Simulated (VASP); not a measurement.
Input of a VASP 6.6.1 run:

INCAR

```
SYSTEM = Al17N16
PREC = Accurate ; ENCUT = 520
EDIFF = 1E-7 ; ISMEAR = 0
SIGMA = 0.02 ; LREAL = Auto
LASPH = .TRUE. ; NELM = 80
ALGO = Normal ; ISIF = 2
LWAVE = .FALSE. ; LCHARG = .FALSE.
GGA = PE ; NBANDS = 88
```

File KPOINTS:

```
Automatic mesh
0
Gamma
  2 2 2
  0.5 0.5 0.5
```

File POSCAR:

```
Al17N16
1.0
    4.4031742003     -4.4031742003     -4.4031742003
   -4.4031742003     -4.4031742003      4.4031742003
   -4.4031742003      4.4031742003     -4.4031742003
Al N
17 16
Direct
    0.2456075892      0.2462447432      0.5029384256
    0.2480967026      0.5093590210      0.2522778908
    0.2772372712      0.7576009597      0.0206968873
    0.0029714927      0.2568254056      0.7565280973
    0.2636183460      0.0116539791      0.7554307072
    0.0088653090      0.4906211750      0.4887192516
    0.0035356312      0.7556795050      0.2555723323
    0.7504803012      0.2587886484      0.0064828232
    1.0077028067      1.0393154556      1.0338221458
    0.6714535618      0.4366409123      0.6942507521
    0.7279529163      0.7548639570      0.4812512300
    0.4987397500      0.2481574542      0.2536920978
    0.7519759268      0.0048170931      0.2540273106
    0.4955374011      0.5005372033      0.0060610820
    0.5823967854      0.7528170245      0.7566723115
    0.4941613484      0.0078694366      0.4992864011
    0.9577374885      0.7401784149      0.7616947110
   -0.0005146287      0.2475732166      0.5029399018
    0.0011245297      0.5056485160      0.2484607581
    0.0449539335      0.7909893730      0.0386321304
    0.7508326606      0.2481835717      0.7556999448
    0.0080128558      0.0055101159      0.7557824989
    0.7588144025      0.4967894524      0.4848619207
    0.7494976010      0.7528099842      0.2454904010
    0.5018215041      0.2550154613      0.0074080648
    0.7525782195      0.0178229378      0.0152602411
    0.4735514438      0.4923653713      0.7557572898
    0.4900874691      0.7590226614      0.4945324443
    0.2608010603      0.2724969409      0.2670035176
    0.5125422928      0.0079171294      0.2585165720
    0.2501105907      0.5008164337      0.0057818516
    0.2108734421      0.7495942359      0.7543234378
    0.2468365889      0.0004767016      0.5051413818
```

Potentials or basis: VASP PAW PBE potentials, release 64 (Al, N).

Command:

```console
$ cat potpaw_PBE.64/Al/POTCAR potpaw_PBE.64/N/POTCAR > POTCAR
$ mpirun -np 1 vasp_std > vasp.out
```

Q: Estimate the pressure.

A: 10.7 GPa.

Q: What does it give for the band gap on the k mesh?

A: Zero (an odd number of electrons rules out a gap without spin polarisation).

Q: Predict the largest force.

A: 0.255 eV/Å.

Stress tensor (GPa, compression positive):
```
10.71  0.11  1.25
 0.11 10.73  2.79
 1.25  2.79 10.71
```

Caveat: the k points lie up to 0.50 Å⁻¹ apart, too coarse for converged energies and pressures of a metal; an odd number of electrons without spin polarisation forces a metal; a magnetic or distorted state may lie lower.

Run time: the PBE single point behind this (33 atoms in its input) took 4.1 min of wall time on one MPI rank of Intel Xeon Platinum 8559C (Emerald Rapids). The host was shared, so the time is rough.
